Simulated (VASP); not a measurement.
# Sr (P6/mmm) in VASP: notebook

Runs on Sr. Level: LDA. Tasks: single point.

Everything below comes from runs of VASP 6.6.1. Logs are shortened: lines on timing, memory, paths and dates and some standing lists are left out, and cuts for length are marked.

### Step 1. The cell of the first run

Symmetry: P6/mmm, No. 191, hexagonal system. The conventional cell has a = 11.599 Å, b = 11.599 Å, c = 3.967 Å, α = 90.00°, β = 90.00°, γ = 120.00°. Sr (site symmetry 6/mmm) has 2 Sr at 3.97 Å within 5.2 Å.

This isn't the form of Sr at room conditions, which is fcc.

### Step 2. Single point, LDA

File INCAR:

```
ALGO = Fast
EDIFF = 1E-6
ENCUT = 520
ISIF = 2
ISMEAR = 0
LASPH = T
LCHARG = F
LREAL = F
LWAVE = F
NBANDS = 11
NELM = 60
PREC = Accurate
SIGMA = 0.05
```

File KPOINTS:

```
k-points
0
Gamma
  6 6 8
```

File POSCAR:

```
Sr
1.0
   11.5992804724      0.0000000000      0.0000000000
   -5.7996402362     10.0452715548      0.0000000000
    0.0000000000      0.0000000000      3.9671393761
Sr
1
Direct
    0.0000000000      0.0000000000      0.0000000000
```

Potentials or basis: VASP PAW LDA potentials, release 64 (Sr_sv).

Launch:

```console
$ cat potpaw_LDA.64/Sr_sv/POTCAR > POTCAR
$ mpirun -np 1 vasp_std > vasp.out
```

OUTCAR:

```text
EDIFF = 1E-6
   ENCUT = 520
   ISIF = 2
   ISMEAR = 0
   LASPH = T
   LREAL = F
   NELM = 60
   PREC = Accurate

 ion  position               nearest neighbor table
   1  0.000  0.000  0.000-

  LATTYP: Found a hexagonal cell.
 ALAT       =    11.5992804724
 C/A-ratio  =     0.3420159885

  Lattice vectors:

 A1 = (  11.5992804724,   0.0000000000,   0.0000000000)
 A2 = (  -5.7996402362,  10.0452715548,   0.0000000000)
 A3 = (   0.0000000000,   0.0000000000,   3.9671393761)

Analysis of symmetry for initial positions (statically):
=====================================================================
 Subroutine PRICEL returns:
 Original cell was already a primitive cell.

 Routine SETGRP: Setting up the symmetry group for a
 hexagonal supercell.

 Subroutine GETGRP returns: Found 24 space group operations
 (whereof 24 operations were pure point group operations)
 out of a pool of 24 trial point group operations.

The static configuration has the point symmetry D_6h.

Analysis of symmetry for dynamics (positions and initial velocities):
=====================================================================
 Subroutine PRICEL returns:
 Original cell was already a primitive cell.

 Routine SETGRP: Setting up the symmetry group for a
 hexagonal supercell.

 Subroutine GETGRP returns: Found 24 space group operations
 (whereof 24 operations were pure point group operations)
 out of a pool of 24 trial point group operations.

The dynamic configuration has the point symmetry D_6h.

 Subroutine INISYM returns: Found 24 space group operations
 (whereof 24 operations are pure point group operations),
 and found     1 'primitive' translations

----------------------------------------------------------------------------------------

                                     Primitive cell

  volume of cell :     462.2428

  direct lattice vectors                    reciprocal lattice vectors
    11.599280472  0.000000000  0.000000000     0.086212244  0.049774662  0.000000000
    -5.799640236 10.045271555  0.000000000     0.000000000  0.099549325  0.000000000
     0.000000000  0.000000000  3.967139376     0.000000000  0.000000000  0.252070801

  length of vectors
    11.599280472 11.599280472  3.967139376     0.099549325  0.099549325  0.252070801

  position of ions in fractional coordinates (direct lattice)
     0.000000000  0.000000000  0.000000000

  ion indices of the primitive-cell ions
   primitive index   ion index
                 1           1

----------------------------------------------------------------------------------------

 KPOINTS: k-points

Automatic generation of k-mesh.
 Grid dimensions read from file:
 generate k-points for:    6    6    8

 Generating k-lattice:

  Cartesian coordinates                     Fractional coordinates (reciprocal lattice)
     0.014368707  0.008295777  0.000000000     0.166666667 -0.000000000  0.000000000
     0.000000000  0.016591554  0.000000000     0.000000000  0.166666667  0.000000000
     0.000000000  0.000000000  0.031508850     0.000000000  0.000000000  0.125000000

  Length of vectors
     0.016591554  0.016591554  0.031508850

  Shift w.r.t. Gamma in fractional coordinates (k-lattice)
     0.000000000  0.000000000  0.000000000

 Subroutine IBZKPT returns following result:
 ===========================================

 Found     35 irreducible k-points:

 Following reciprocal coordinates:
            Coordinates               Weight
  0.000000  0.000000  0.000000      1.000000
  0.166667  0.000000  0.000000      6.000000
  0.333333  0.000000  0.000000      6.000000
  0.500000  0.000000  0.000000      3.000000
  0.166667  0.166667  0.000000      6.000000
  0.333333  0.166667  0.000000     12.000000
[... 16 lines left out ...]
  0.166667  0.000000  0.375000     12.000000
  0.333333  0.000000  0.375000     12.000000
 [... further k-points ...]
   k-points           NKPTS =     35   k-points in BZ     NKDIM =     35   number of bands    NBANDS=     11
   number of dos      NEDOS =    301   number of ions     NIONS =      1
   total plane-waves  NPLWV = 243000
   dimension x,y,z NGX =    90 NGY =   90 NGZ =   30
   dimension x,y,z NGXF=   180 NGYF=  180 NGZF=   60
   ions per type =               1
   NGX,Y,Z   is equivalent  to a cutoff of  12.90, 12.90, 12.57 a.u.
   NGXF,Y,Z  is equivalent  to a cutoff of  25.80, 25.80, 25.14 a.u.
 SYSTEM =  unknown system
   PREC   = accura    normal or accurate (medium, high low for compatibility)
   ISTART =      0    job   : 0-new  1-cont  2-samecut
   ICHARG =      2    charge: 1-file 2-atom 10-const
   ISPIN  =      1    spin polarized calculation?
   LNONCOLLINEAR =      F non collinear calculations
   LSORBIT =      F    spin-orbit coupling
   LASPH  =      T    aspherical Exc in radial PAW
   ENCUT  =  520.0 eV  38.22 Ry    6.18 a.u.  21.57 21.57  7.38*2*pi/ulx,y,z
   NELM   =     60;   NELMIN=  2; NELMDL= -5     # of ELM steps
   EDIFF  = 0.1E-05   stopping-criterion for ELM
   LREAL  =      F    real-space projection
   EDIFFG = 0.1E-04   stopping-criterion for IOM
   NSW    =      0    number of steps for IOM
   IBRION =     -1    ionic relax: 0-MD 1-quasi-New 2-CG
   NFREE  =      0    steps in history (QN), initial steepest desc. (CG)
   ISIF   =      2    stress and relaxation
   ISYM   =      2    0-nonsym 1-usesym 2-fastsym
   POTIM  = 0.5000    time-step for ionic-motion
   TEBEG  =    0.0;   TEEND  =   0.0 temperature during run
   PSTRESS=    0.0 pullay stress
   NELECT =      10.0000    total number of electrons
   NUPDOWN=      -1.0000    fix difference up-down
   EMIN   =  10.00;   EMAX   =-10.00  energy-range for DOS
   EFERMI =   0.00;   METHOD = LEGACY
   ISMEAR =     0;   SIGMA  =   0.05  broadening in eV -4-tet -1-fermi 0-gaus
   EFERMI_NEDOS =   21; number of points for ismear=-14 and -15
   IALGO  =     68    algorithm
   IMIX   =      4    mixing-type and parameters
     AMIX     =   0.40;   BMIX     =  1.00
     AMIX_MAG =   1.60;   BMIX_MAG =  1.00
  volume/ion in A,a.u.               =     462.24      3119.37
  Fermi-wavevector in a.u.,A,eV,Ry     =   0.456161  0.862019  2.831138  0.208083
  Thomas-Fermi vector in A             =   1.440167
   LORBIT       =      0    0 simple, 1 ext, 2 COOP (PROOUT), +10 PAW based schemes
   GGA     = CA    functional components
   LHFCALC =     F    Hartree Fock is set to
   AEXX    =    0.0000 exact exchange contribution
   IVDW    =     0    specifies the selected vdW correction
   LEPSILON=     F    determine dielectric tensor
   LRPA    =     F    only Hartree local field effects (RPA)
 non-spin polarized calculation
 RMM-DIIS sequential band-by-band and
 Gauss-broadening in eV      SIGMA  =   0.05
  energy-cutoff  :      520.00
  volume of cell :      462.24
 maximum number of plane-waves:     12498
 NGX is ok and might be reduce to    90

 number of electron      10.0000000 magnetization

 Free energy of the ion-electron system (eV)
  ---------------------------------------------------
  ext. energy  EPLUGINS =         0.00000000
  ---------------------------------------------------
  free energy    TOTEN  =        -0.21756322 eV

  energy without entropy =       -0.20749364  energy(sigma->0) =       -0.21252843

 E-fermi :  -1.4205     XC(G=0):  -2.1128

 val. band max:       -2.2007622932   @ k =   0.3333   0.3333   0.3750
 cond. band min:      -1.4147033218   @ k =   0.5000   0.0000   0.5000
 fundamental gap:      0.7860589714
 Fermi energy:        -1.4204647722

 k-point     1 :       0.0000    0.0000    0.0000
  band No.  band energies     occupation
      1     -39.5050      2.00000
      2     -21.6156      2.00000
      3     -21.6156      2.00000
      4     -21.3496      2.00000
      5      -3.9587      2.00000
      6      -1.2603      0.00001
      7      -1.2297      0.00000
      8      -1.2297      0.00000
      9      -0.8345      0.00000
     10      -0.8345      0.00000
     11       0.3575      0.00000

 k-point     2 :       0.1667    0.0000    0.0000
  band No.  band energies     occupation
      1     -39.5050      2.00000
      2     -21.6155      2.00000
      3     -21.6155      2.00000
      4     -21.3496      2.00000
      5      -3.9579      2.00000
      6      -1.2867      0.00015
      7      -1.2367      0.00000
      8      -1.2211      0.00000
      9      -0.8359      0.00000
     10      -0.8253      0.00000
     11       0.4299      0.00000

 k-point     3 :       0.3333    0.0000    0.0000
  band No.  band energies     occupation
      1     -39.5050      2.00000
      2     -21.6156      2.00000
      3     -21.6156      2.00000
      4     -21.3496      2.00000
      5      -3.9562      2.00000
      6      -1.3254      0.00715
      7      -1.2499      0.00000
      8      -1.2160      0.00000
      9      -0.8393      0.00000
     10      -0.8079      0.00000
     11       0.6073      0.00000

 k-point     4 :       0.5000    0.0000    0.0000
  band No.  band energies     occupation
      1     -39.5050      2.00000
      2     -21.6155      2.00000
      3     -21.6155      2.00000
      4     -21.3496      2.00000
      5      -3.9554      2.00000
      6      -1.3422      0.02694
      7      -1.2561      0.00000
      8      -1.2151      0.00000
      9      -0.8412      0.00000
     10      -0.7995      0.00000
     11       0.8921      0.00000
[... 239 lines left out ...]
 k-point    22 :       0.0000    0.0000    0.3750
  band No.  band energies     occupation
      1     -39.4947      2.00000
      2     -21.5977      2.00000
      3     -21.5977      2.00000
      4     -21.5249      2.00000
      5      -2.2081      2.00000
      6      -1.3449      0.03247
      7      -1.3449      0.03247
      8      -0.5103      0.00000
      9      -0.1621      0.00000
     10      -0.1621      0.00000
     11       0.9162      0.00000

 k-point    23 :       0.1667    0.0000    0.3750
  band No.  band energies     occupation
      1     -39.4947      2.00000
      2     -21.5977      2.00000
      3     -21.5977      2.00000
      4     -21.5249      2.00000
      5      -2.2065      2.00000
      6      -1.3470      0.03778
      7      -1.3454      0.03373
      8      -0.5093      0.00000
      9      -0.1624      0.00000
     10      -0.1594      0.00000
     11       0.8987      0.00000

 k-point    24 :       0.3333    0.0000    0.3750
  band No.  band energies     occupation
      1     -39.4947      2.00000
      2     -21.5977      2.00000
      3     -21.5977      2.00000
      4     -21.5249      2.00000
      5      -2.2032      2.00000
      6      -1.3514      0.05077
      7      -1.3465      0.03637
      8      -0.5074      0.00000
      9      -0.1632      0.00000
     10      -0.1540      0.00000
     11       0.7679      0.00000

 [... further k-points ...]

------------------------ aborting loop because EDIFF is reached ----------------------------------------

  FORCE on cell =-STRESS in cart. coord.  units (eV):
  Direction    XX          YY          ZZ          XY          YZ          ZX
  --------------------------------------------------------------------------------------
  -------------------------------------------------------------------------------------
  Total       -0.0050854     -0.0050854      0.4685584      0.0000000      0.0000000      0.0000000
  in kB       -0.0176265     -0.0176265      1.6240677      0.0000000      0.0000000      0.0000000
  external PRESSURE =       0.5296049 kB  Pullay stress =       0.0000000 kB

 VOLUME and BASIS-vectors are now :
 -----------------------------------------------------------------------------
  energy-cutoff  :      520.00
  volume of cell :      462.24
      direct lattice vectors                 reciprocal lattice vectors
    11.599280472  0.000000000  0.000000000     0.086212244  0.049774662  0.000000000
    -5.799640236 10.045271555  0.000000000     0.000000000  0.099549325  0.000000000
     0.000000000  0.000000000  3.967139376     0.000000000  0.000000000  0.252070801

 POSITION                                       TOTAL-FORCE (eV/Angst)
 -----------------------------------------------------------------------------------
      0.00000      0.00000      0.00000        -0.000000      0.000000      0.000000
 -----------------------------------------------------------------------------------
    total drift:                                0.000000      0.000000     -0.000000

  FREE ENERGIE OF THE ION-ELECTRON SYSTEM (eV)
  ---------------------------------------------------
  free  energy   TOTEN  =        -0.2175632156 eV

  energy  without entropy=       -0.2074936425  energy(sigma->0) =       -0.21252843
```

Run time: 3.2 min. Hardware: 1 thread of Intel Xeon Platinum 8559C (Emerald Rapids), shared host; peak memory 0.5 GiB.

Results:

```yaml
Free_energy: -0.2176 eV
Pressure: 0.1 GPa
Band_gap_on_the_k_mesh: zero (filled and empty bands overlap)
```

### Step 3. Single point, LDA

File INCAR:

```
SYSTEM = Sr
PREC = Accurate
ENCUT = 520
EDIFF = 1E-6
ISMEAR = 0
SIGMA = 0.05
LREAL = .FALSE.
LASPH = .TRUE.
NELM = 80
ALGO = Fast
ISIF = 2
LWAVE = .FALSE.
LCHARG = .FALSE.
GGA = CA
NBANDS = 11
```

File KPOINTS:

```
regular mesh
0
G
  6 6 8
  0 0 0
```

File POSCAR:

```
Sr
1.0
   11.8360655797      0.0000000000      0.0000000000
   -5.9180327899     10.2503334729      0.0000000000
    0.0000000000      0.0000000000      3.8099987470
Sr
1
Direct
    0.0000000000      0.0000000000      0.0000000000
```

Potentials or basis: VASP PAW LDA potentials, release 64 (Sr_sv).

Launch:

```console
$ cat potpaw_LDA.64/Sr_sv/POTCAR > POTCAR
$ mpirun -np 1 vasp_std > vasp.out
```

Wall time 3 min (1 thread of Intel Xeon Platinum 8559C (Emerald Rapids), shared host); peak memory 0.48 GiB.

Results (log left out):

- Free energy: -0.1860 eV
- Pressure: 0.1 GPa
- Band gap on the k mesh: zero (filled and empty bands touch)

Stress tensor (GPa, compression positive):
```
0.00 0.00 0.00
0.00 0.00 0.00
0.00 0.00 0.42
```

Levels at points of the mesh, in eV from the Fermi level:
```csv
k point,band 2,band 3,band 4,band 5,band 6,band 7,band 8,band 9
"(0.00, 0.00, 0.00)",-20.04,-20.04,-19.73,-2.53,0.18,0.23,0.23,0.64
"(0.50, 0.00, 0.00)",-20.04,-20.04,-19.73,-2.53,0.14,0.21,0.21,0.64
"(0.00, 0.00, 0.50)",-20.03,-20.01,-20.01,0.00,0.00,0.29,0.61,1.61
"(0.50, 0.00, 0.50)",-20.03,-20.01,-20.01,0.00,0.00,0.30,0.62,1.61
```

### Step 4. Single point, LDA

File INCAR:

```
SYSTEM = Sr
PREC = Accurate
ENCUT = 520
EDIFF = 1E-6
ISMEAR = 0
SIGMA = 0.05
LREAL = .FALSE.
LASPH = .TRUE.
NELM = 60
ALGO = Normal
ISIF = 2
LWAVE = .FALSE.
LCHARG = .FALSE.
NBANDS = 11
```

KPOINTS is that of step 3.

File POSCAR:

```
Sr
1.0
   10.3397556698      0.0000000000      0.0000000000
   -5.1698778349      8.9544910790      0.0000000000
    0.0000000000      0.0000000000      4.9925107140
Sr
1
Direct
    0.0000000000      0.0000000000      0.0000000000
```

Launch:

```console
$ cat potpaw_LDA.64/Sr_sv/POTCAR > POTCAR
$ mpirun -np 1 vasp_std > vasp.out
```

Run time: 2.5 min. Hardware: 1 thread of Intel Xeon Platinum 8559C (Emerald Rapids), shared host; peak memory 0.5 GiB.

The run converged. Its results:

```
Free energy            : -0.2361 eV
Pressure               : -0.1 GPa
Band gap on the k mesh : 0.70 eV (least direct gap 0.72 eV)
```

Stress tensor (GPa, compression positive):
```
 0.00  0.00  0.00
 0.00  0.00  0.00
 0.00  0.00 -0.26
```

Levels at points of the mesh, in eV from the valence-band top:
| k point | band 2 | band 3 | band 4 | band 5 | band 6 | band 7 | band 8 | band 9 |
| --- | --- | --- | --- | --- | --- | --- | --- | --- |
| (0.00, 0.00, 0.00) | -19.90 | -19.90 | -19.82 | -1.41 | 1.04 | 1.24 | 1.24 | 1.36 |
| (0.50, 0.00, 0.00) | -19.90 | -19.90 | -19.82 | -1.40 | 0.95 | 1.10 | 1.17 | 1.35 |
| (0.00, 0.00, 0.50) | -19.89 | -19.89 | -19.83 | -0.03 | 0.70 | 1.06 | 1.06 | 1.65 |
| (0.50, 0.00, 0.50) | -19.89 | -19.89 | -19.83 | 0.00 | 0.72 | 1.03 | 1.05 | 1.64 |

 A k mesh can miss the band edges.

### Step 5. The runs side by side

```tsv
cell	gap on the mesh (eV)	pressure (GPa)
a = 11.599, b = 11.599, c = 3.967 Å, angles 90.0, 90.0, 120.0°, 1 atom	none	0.1
a = 11.836, b = 11.836, c = 3.810 Å, angles 90.0, 90.0, 120.0°, 1 atom	none	0.1
a = 10.340, b = 10.340, c = 4.993 Å, angles 90.0, 90.0, 120.0°, 1 atom	0.70	-0.1
```

Alike in all rows: task single point; level LDA; potentials or basis VASP PAW LDA potentials, release 64 (Sr_sv); no spin polarisation; k mesh 6 × 6 × 8; cutoff (eV) 520; smearing gaussian 0.05 eV.

Total energies depend on the potentials used, so only differences within one code and one set of settings carry meaning.

The gap in the log of VASP goes by the Fermi energy; the results here count the filled bands.